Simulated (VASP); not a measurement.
# Ge (Fm-3m) in VASP: notebook

The runs below take Ge through single point, relaxation of cell and atoms, with PBE.

Everything below comes from runs of VASP 6.6.1. Logs are shortened: lines on timing, memory, paths and dates and some standing lists are left out, and cuts for length are marked.

**1. The cell of the first run**

Symmetry: Fm-3m, No. 225, cubic system. The conventional cell has a = 3.384 Å, b = 3.384 Å, c = 3.384 Å, α = 90.00°, β = 90.00°, γ = 90.00°. Within 3.2 Å of Ge (site symmetry m-3m) lie 12 Ge at 2.39 Å.

**2. Single point, PBE**

Input file INCAR:

```
SYSTEM = Ge
PREC = Accurate ; ENCUT = 500
EDIFF = 1E-6 ; ISMEAR = 0
SIGMA = 0.1 ; LREAL = .FALSE.
LASPH = .TRUE. ; NELM = 120
ALGO = Normal ; ISIF = 2
LWAVE = .FALSE. ; LCHARG = .FALSE.
GGA = PE ; NBANDS = 13
GGA_COMPAT = .FALSE.
```

Input file KPOINTS:

```
Automatic mesh
0
G
  10 10 10
  0 0 0
```

Input file POSCAR:

```
Ge
1.0
    0.0000000000      1.6919356088      1.6919356088
    1.6919356088      0.0000000000      1.6919356088
    1.6919356088      1.6919356088      0.0000000000
Ge
1
Direct
    0.0000000000      0.0000000000      0.0000000000
```

Potentials or basis: VASP PAW PBE potentials, release 64 (Ge_d).

Command:

```console
> cat potpaw_PBE.64/Ge_d/POTCAR > POTCAR
> mpirun -np 1 vasp_std > vasp.out
```

OUTCAR:

```text
SYSTEM = Ge
   PREC = Accurate
   ENCUT = 500
   EDIFF = 1E-6
   ISMEAR = 0
   LREAL = .FALSE.
   LASPH = .TRUE.
   NELM = 120
   ISIF = 2
   GGA = PE

 ion  position               nearest neighbor table
   1  0.000  0.000  0.000-

  LATTYP: Found a face centered cubic cell.
 ALAT       =     3.3838712176

  Lattice vectors:

 A1 = (   0.0000000000,   1.6919356088,   1.6919356088)
 A2 = (   1.6919356088,   0.0000000000,   1.6919356088)
 A3 = (   1.6919356088,   1.6919356088,   0.0000000000)

Analysis of symmetry for initial positions (statically):
=====================================================================
 Subroutine PRICEL returns:
 Original cell was already a primitive cell.

 Routine SETGRP: Setting up the symmetry group for a
 face centered cubic supercell.

 Subroutine GETGRP returns: Found 48 space group operations
 (whereof 48 operations were pure point group operations)
 out of a pool of 48 trial point group operations.

The static configuration has the point symmetry O_h .

Analysis of symmetry for dynamics (positions and initial velocities):
=====================================================================
 Subroutine PRICEL returns:
 Original cell was already a primitive cell.

 Routine SETGRP: Setting up the symmetry group for a
 face centered cubic supercell.

 Subroutine GETGRP returns: Found 48 space group operations
 (whereof 48 operations were pure point group operations)
 out of a pool of 48 trial point group operations.

The dynamic configuration has the point symmetry O_h .

 Subroutine INISYM returns: Found 48 space group operations
 (whereof 48 operations are pure point group operations),
 and found     1 'primitive' translations

----------------------------------------------------------------------------------------

                                     Primitive cell

  volume of cell :       9.6868

  direct lattice vectors                    reciprocal lattice vectors
     0.000000000  1.691935609  1.691935609    -0.295519521  0.295519521  0.295519521
     1.691935609  0.000000000  1.691935609     0.295519521 -0.295519521  0.295519521
     1.691935609  1.691935609  0.000000000     0.295519521  0.295519521 -0.295519521

  length of vectors
     2.392758285  2.392758285  2.392758285     0.511854824  0.511854824  0.511854824

  position of ions in fractional coordinates (direct lattice)
     0.000000000  0.000000000  0.000000000

  ion indices of the primitive-cell ions
   primitive index   ion index
                 1           1

----------------------------------------------------------------------------------------

 KPOINTS: Automatic mesh

Automatic generation of k-mesh.
 Grid dimensions read from file:
 generate k-points for:   10   10   10

 Generating k-lattice:

  Cartesian coordinates                     Fractional coordinates (reciprocal lattice)
    -0.029551952  0.029551952  0.029551952     0.100000000  0.000000000  0.000000000
     0.029551952 -0.029551952  0.029551952     0.000000000  0.100000000  0.000000000
     0.029551952  0.029551952 -0.029551952     0.000000000  0.000000000  0.100000000

  Length of vectors
     0.051185482  0.051185482  0.051185482

  Shift w.r.t. Gamma in fractional coordinates (k-lattice)
     0.000000000  0.000000000  0.000000000

 Subroutine IBZKPT returns following result:
 ===========================================

 Found     47 irreducible k-points:

 Following reciprocal coordinates:
            Coordinates               Weight
  0.000000  0.000000  0.000000      1.000000
  0.100000  0.000000  0.000000      8.000000
  0.200000  0.000000  0.000000      8.000000
  0.300000  0.000000  0.000000      8.000000
  0.400000  0.000000  0.000000      8.000000
  0.500000  0.000000  0.000000      4.000000
[... 16 lines left out ...]
  0.300000  0.300000  0.000000      6.000000
  0.400000  0.300000  0.000000     24.000000
 [... further k-points ...]
   k-points           NKPTS =     47   k-points in BZ     NKDIM =     47   number of bands    NBANDS=     13
   number of dos      NEDOS =    301   number of ions     NIONS =      1
   total plane-waves  NPLWV =   5832
   dimension x,y,z NGX =    18 NGY =   18 NGZ =   18
   dimension x,y,z NGXF=    36 NGYF=   36 NGZF=   36
   ions per type =               1
   NGX,Y,Z   is equivalent  to a cutoff of  12.51, 12.51, 12.51 a.u.
   NGXF,Y,Z  is equivalent  to a cutoff of  25.01, 25.01, 25.01 a.u.
 SYSTEM =  Ge
   PREC   = accura    normal or accurate (medium, high low for compatibility)
   ISTART =      0    job   : 0-new  1-cont  2-samecut
   ICHARG =      2    charge: 1-file 2-atom 10-const
   ISPIN  =      1    spin polarized calculation?
   LNONCOLLINEAR =      F non collinear calculations
   LSORBIT =      F    spin-orbit coupling
   LASPH  =      T    aspherical Exc in radial PAW
   ENCUT  =  500.0 eV  36.75 Ry    6.06 a.u.   4.36  4.36  4.36*2*pi/ulx,y,z
   NELM   =    120;   NELMIN=  2; NELMDL= -5     # of ELM steps
   EDIFF  = 0.1E-05   stopping-criterion for ELM
   LREAL  =      F    real-space projection
[... 7 lines left out ...]
   TEBEG  =    0.0;   TEEND  =   0.0 temperature during run
   PSTRESS=    0.0 pullay stress
   NELECT =      14.0000    total number of electrons
   NUPDOWN=      -1.0000    fix difference up-down
   EMIN   =  10.00;   EMAX   =-10.00  energy-range for DOS
   EFERMI =   0.00;   METHOD = LEGACY
   ISMEAR =     0;   SIGMA  =   0.10  broadening in eV -4-tet -1-fermi 0-gaus
   EFERMI_NEDOS =   21; number of points for ismear=-14 and -15
   IALGO  =     38    algorithm
   IMIX   =      4    mixing-type and parameters
     AMIX     =   0.40;   BMIX     =  1.00
     AMIX_MAG =   1.60;   BMIX_MAG =  1.00
  volume/ion in A,a.u.               =       9.69        65.37
  Fermi-wavevector in a.u.,A,eV,Ry     =   1.850932  3.497753 46.612845  3.425947
  Thomas-Fermi vector in A             =   2.901009
   LORBIT       =      0    0 simple, 1 ext, 2 COOP (PROOUT), +10 PAW based schemes
   GGA     = PE    functional components
   LHFCALC =     F    Hartree Fock is set to
   AEXX    =    0.0000 exact exchange contribution
   IVDW    =     0    specifies the selected vdW correction
   LEPSILON=     F    determine dielectric tensor
   LRPA    =     F    only Hartree local field effects (RPA)
 non-spin polarized calculation
 Gauss-broadening in eV      SIGMA  =   0.10
  energy-cutoff  :      500.00
  volume of cell :        9.69
 maximum number of plane-waves:       262
 NGX is ok and might be reduce to    18
   NGX =  9   NGY =  9   NGZ =  9

 number of electron      14.0000014 magnetization

 Free energy of the ion-electron system (eV)
  ---------------------------------------------------
  ext. energy  EPLUGINS =         0.00000000
  ---------------------------------------------------
  free energy    TOTEN  =        -0.73818800 eV

  energy without entropy =       -0.73554902  energy(sigma->0) =       -0.73686851

 E-fermi :  17.1203     XC(G=0): -15.1147

 val. band max:       17.0769996564   @ k =   0.4000   0.2000   0.1000
 cond. band min:      17.2813759552   @ k =  -0.3000   0.3000   0.1000
 fundamental gap:      0.2043762988
 Fermi energy:        17.1202867550

 k-point     1 :       0.0000    0.0000    0.0000
  band No.  band energies     occupation
      1      -9.1579      2.00000
      2      -9.1579      2.00000
      3      -9.1579      2.00000
      4      -8.8203      2.00000
      5      -8.8203      2.00000
      6      -4.2174      2.00000
      7      34.0181      0.00000
      8      34.0181      0.00000
      9      34.0181      0.00000
     10      34.1797      0.00000
     11      36.5696      0.00000
     12      36.5696      0.00000
     13      36.5696      0.00000

 k-point     2 :       0.1000    0.0000    0.0000
  band No.  band energies     occupation
      1      -9.1715      2.00000
      2      -9.1275      2.00000
      3      -9.1275      2.00000
      4      -8.8248      2.00000
      5      -8.8248      2.00000
      6      -3.8073      2.00000
      7      28.3859      0.00000
      8      32.6922      0.00000
      9      32.6922      0.00000
     10      34.0432      0.00000
     11      38.5840      0.00000
     12      38.5840      0.00000
     13      41.1523      0.00000

 k-point     3 :       0.2000    0.0000    0.0000
  band No.  band energies     occupation
      1      -9.2217      2.00000
      2      -9.0811      2.00000
      3      -9.0811      2.00000
      4      -8.8021      2.00000
      5      -8.8021      2.00000
      6      -2.5563      2.00000
      7      21.9810      0.00000
      8      31.2043      0.00000
      9      31.2043      0.00000
     10      33.7681      0.00000
     11      39.6484      0.00000
     12      39.6484      0.00000
     13      40.7754      0.00000
[... 305 lines left out ...]
 k-point    23 :       0.3000    0.3000    0.0000
  band No.  band energies     occupation
      1      -9.4652      2.00000
      2      -9.2363      2.00000
      3      -8.7306      2.00000
      4      -8.7306      2.00000
      5      -8.6523      2.00000
      6       0.7796      2.00000
      7      22.7269      0.00000
      8      23.2433      0.00000
      9      23.2433      0.00000
     10      26.0859      0.00000
     11      28.9470      0.00000
     12      52.2030      0.00000
     13      52.2115      0.00000

 k-point    24 :       0.4000    0.3000    0.0000
  band No.  band energies     occupation
      1      -9.4950      2.00000
      2      -9.3098      2.00000
      3      -8.7159      2.00000
      4      -8.6760      2.00000
      5      -8.5630      2.00000
      6       2.8615      2.00000
      7      18.9069      0.00000
      8      19.4986      0.00000
      9      22.4564      0.00000
     10      26.7110      0.00000
     11      30.8550      0.00000
     12      49.2684      0.00000
     13      51.0825      0.00000

 [... further k-points ...]

------------------------ aborting loop because EDIFF is reached ----------------------------------------

  FORCE on cell =-STRESS in cart. coord.  units (eV):
  Direction    XX          YY          ZZ          XY          YZ          ZX
  --------------------------------------------------------------------------------------
  -------------------------------------------------------------------------------------
  Total       12.8827043     12.8827043     12.8827043     -0.0000000      0.0000000      0.0000000
  in kB     2130.7678434   2130.7678434   2130.7678434     -0.0000000      0.0000000      0.0000000
  external PRESSURE =    2130.7678434 kB  Pullay stress =       0.0000000 kB

 VOLUME and BASIS-vectors are now :
 -----------------------------------------------------------------------------
  energy-cutoff  :      500.00
  volume of cell :        9.69
      direct lattice vectors                 reciprocal lattice vectors
     0.000000000  1.691935609  1.691935609    -0.295519521  0.295519521  0.295519521
     1.691935609  0.000000000  1.691935609     0.295519521 -0.295519521  0.295519521
     1.691935609  1.691935609  0.000000000     0.295519521  0.295519521 -0.295519521

 POSITION                                       TOTAL-FORCE (eV/Angst)
 -----------------------------------------------------------------------------------
      0.00000      0.00000      0.00000         0.000000      0.000000      0.000000
 -----------------------------------------------------------------------------------
    total drift:                                0.000000     -0.000000     -0.000000

  FREE ENERGIE OF THE ION-ELECTRON SYSTEM (eV)
  ---------------------------------------------------
  free  energy   TOTEN  =        -0.7381880011 eV

  energy  without entropy=       -0.7355490206  energy(sigma->0) =       -0.73686851
```

Wall time 5 s (1 thread of Intel Xeon 6975P-C (Granite Rapids), shared host); peak memory 0.12 GiB.

What came out:

| Quantity | Value |
| --- | --- |
| Free energy | -0.7382 eV |
| Pressure | 213.1 GPa |
| Band gap on the k mesh | zero (band 7 reaches 34.02 eV, above the bottom of band 8 at 13.39 eV) |

Levels at points of the mesh, in eV from the Fermi level:
| k point | band 4 | band 5 | band 6 | band 7 | band 8 | band 9 | band 10 | band 11 |
| --- | --- | --- | --- | --- | --- | --- | --- | --- |
| (0.00, 0.00, 0.00) | -25.94 | -25.94 | -21.34 | 16.90 | 16.90 | 16.90 | 17.06 | 19.45 |
| (0.50, 0.00, 0.00) | -25.67 | -25.67 | -11.40 | -10.20 | 12.68 | 12.68 | 15.59 | 16.89 |
| (0.50, 0.50, 0.00) | -25.60 | -25.60 | -8.97 | -5.67 | 3.60 | 3.60 | 7.34 | 10.52 |

**3. Single point, PBE**

This run uses another cell than the first one, of 19.54 Å³/atom, 2.017 times its volume.

Input file INCAR:

```
ALGO = Normal
EDIFF = 1E-6
ENCUT = 500
GGA = PE
GGA_COMPAT = F
ISIF = 2
ISMEAR = 0
LASPH = T
LCHARG = F
LREAL = F
LWAVE = F
NBANDS = 13
NELM = 120
PREC = Accurate
SIGMA = 0.1
```

Input file KPOINTS:

```
k-points
0
Gamma
  10 10 10
```

Input file POSCAR:

```
Ge
1.0
    0.0000000000      2.1378550924      2.1378550924
    2.1378550924      0.0000000000      2.1378550924
    2.1378550924      2.1378550924      0.0000000000
Ge
1
Direct
    0.0000000000      0.0000000000      0.0000000000
```

Potentials or basis: VASP PAW PBE potentials, release 64 (Ge_d).

Command:

```console
> cat potpaw_PBE.64/Ge_d/POTCAR > POTCAR
> mpirun -np 1 vasp_std > vasp.out
```

Wall time 3.8 s (1 thread of Intel Xeon 6975P-C (Granite Rapids), shared host); peak memory 0.14 GiB.

The run converged. Its results:

- Free energy: -4.1845 eV
- Pressure: 0.1 GPa
- Band gap on the k mesh: zero (band 7 reaches 15.08 eV, above the bottom of band 8 at 4.23 eV)

Levels at points of the mesh, in eV from the Fermi level:
| k point | band 4 | band 5 | band 6 | band 7 | band 8 | band 9 | band 10 | band 11 |
| --- | --- | --- | --- | --- | --- | --- | --- | --- |
| (0.00, 0.00, 0.00) | -24.72 | -24.72 | -12.93 | 8.61 | 8.61 | 8.61 | 13.80 | 13.80 |
| (0.50, 0.00, 0.00) | -24.67 | -24.67 | -7.86 | -5.37 | 6.62 | 6.62 | 11.79 | 12.52 |
| (0.50, 0.50, 0.00) | -24.66 | -24.66 | -5.65 | -4.15 | 2.55 | 2.55 | 6.28 | 6.64 |

**4. Single point, PBE**

This run uses another cell than the first one, of 19.54 Å³/atom, 2.017 times its volume.

Input file INCAR:

```
SYSTEM = Ge
PREC = Accurate ; ENCUT = 520
EDIFF = 1E-6 ; ISMEAR = 0
SIGMA = 0.1 ; LREAL = .False.
LASPH = .True. ; NELM = 80
ALGO = Normal ; ISIF = 2
LWAVE = .False. ; LCHARG = .True.
GGA = PE ; LELF = .True.
LVHAR = .True. ; NBANDS = 13
```

Input file KPOINTS:

```
regular mesh
0
Gamma
  16 16 16
  0 0 0
```

POSCAR is that of step 3.

Command:

```console
> cat potpaw_PBE.64/Ge_d/POTCAR > POTCAR
> mpirun -np 1 vasp_std > vasp.out
```

Wall time 19 s (1 thread of Intel Xeon Platinum 8259CL at 2.50GHz (Skylake/Cascade Lake), shared host); peak memory 0.16 GiB.

It converged, with:

```
Free energy            : -4.1883 eV
Pressure               : 0.0 GPa
Band gap on the k mesh : zero (band 7 reaches 15.09 eV, above the bottom of band 8 at 4.15 eV)
```

Levels at points of the mesh, in eV from the Fermi level:
```csv
k point,band 3,band 4,band 5,band 6,band 7,band 8,band 9,band 10,band 11,band 12
"(0.00, 0.00, 0.00)",-24.80,-24.76,-24.76,-12.97,8.57,8.57,8.57,13.76,13.76,13.76
"(0.50, 0.00, 0.00)",-24.80,-24.71,-24.71,-7.90,-5.41,6.58,6.58,11.75,12.47,12.47
"(0.50, 0.50, 0.00)",-24.72,-24.70,-24.70,-5.69,-4.19,2.51,2.51,6.24,6.60,27.42
```

**5. Relaxation of cell and atoms, PBE**

This run uses another cell than the first one, of 19.54 Å³/atom, 2.017 times its volume.

Input file INCAR:

```
ALGO = Normal ; EDIFF = 1E-7
EDIFFG = -0.01 ; ENCUT = 600
GGA = PE ; IBRION = 2
ISIF = 3 ; ISMEAR = 0
LASPH = True ; LCHARG = False
LREAL = False ; LWAVE = False
NELM = 80 ; NSW = 80
PREC = Accurate ; SIGMA = 0.1
```

Input file KPOINTS:

```
k-points
0
Gamma
  16 16 16
```

POSCAR is that of step 4.

Command:

```console
> cat potpaw_PBE.64/Ge_d/POTCAR > POTCAR
> mpirun -np 1 vasp_std > vasp.out
```

Run time: 26 s. Hardware: 1 thread of Intel Xeon Platinum 8259CL at 2.50GHz (Skylake/Cascade Lake), shared host; peak memory 0.17 GiB.

Results (log left out):

* Free energy: -4.1883 eV
* Relaxed volume: 19.59 Å³/atom
* Relaxed cell: a = 3.026 Å, b = 3.026 Å, c = 3.026 Å, α = 60.00°, β = 60.00°, γ = 60.00°
* Space group after relaxing (to 0.05 Å): Fm-3m (No. 225)
* Energy gained by relaxing: 0.0 meV/atom
* Ionic steps: 2
* Pressure after relaxing: 0.0 GPa
* Band gap on the k mesh: zero (band 7 reaches 15.03 eV, above the bottom of band 8 at 4.13 eV)

Final structure:
```yaml
crystal:
  lattice:
    - [0.00000, 2.13970, 2.13970]
    - [2.13970, 0.00000, 2.13970]
    - [2.13970, 2.13970, 0.00000]
  atoms:
    - { symbol: Ge, position: [0.00000, 0.00000, 0.00000] }
```

Levels at points of the mesh, in eV from the Fermi level:
```csv
k point,band 3,band 4,band 5,band 6,band 7,band 8,band 9,band 10,band 11
"(0.00, 0.00, 0.00)",-24.80,-24.76,-24.76,-12.95,8.55,8.55,8.55,13.75,13.75
"(0.50, 0.00, 0.00)",-24.80,-24.71,-24.71,-7.90,-5.40,6.57,6.57,11.72,12.46
"(0.50, 0.50, 0.00)",-24.72,-24.70,-24.70,-5.69,-4.18,2.50,2.50,6.23,6.59
```

**6. Summary**

| task | cell | k mesh | cutoff (eV) | gap on the mesh (eV) | pressure (GPa) |
| --- | --- | --- | --- | --- | --- |
| single point | a = 2.393 Å, angles 60.0°, 1 atom | 10 × 10 × 10 | 500 | none | 213.1 |
| single point | a = 3.023 Å, angles 60.0°, 1 atom | 10 × 10 × 10 | 500 | none | 0.1 |
| single point | a = 3.023 Å, angles 60.0°, 1 atom | 16 × 16 × 16 | 520 | none | 0.0 |
| relaxation of cell and atoms | relaxed from a = 3.023 Å, angles 60.0°, 1 atom | 16 × 16 × 16 | 600 | none | 0.0 |

Alike in all rows: level PBE; potentials or basis VASP PAW PBE potentials, release 64 (Ge_d); no spin polarisation; smearing gaussian 0.1 eV.

Absolute energies hang on the potentials; compare differences alone.
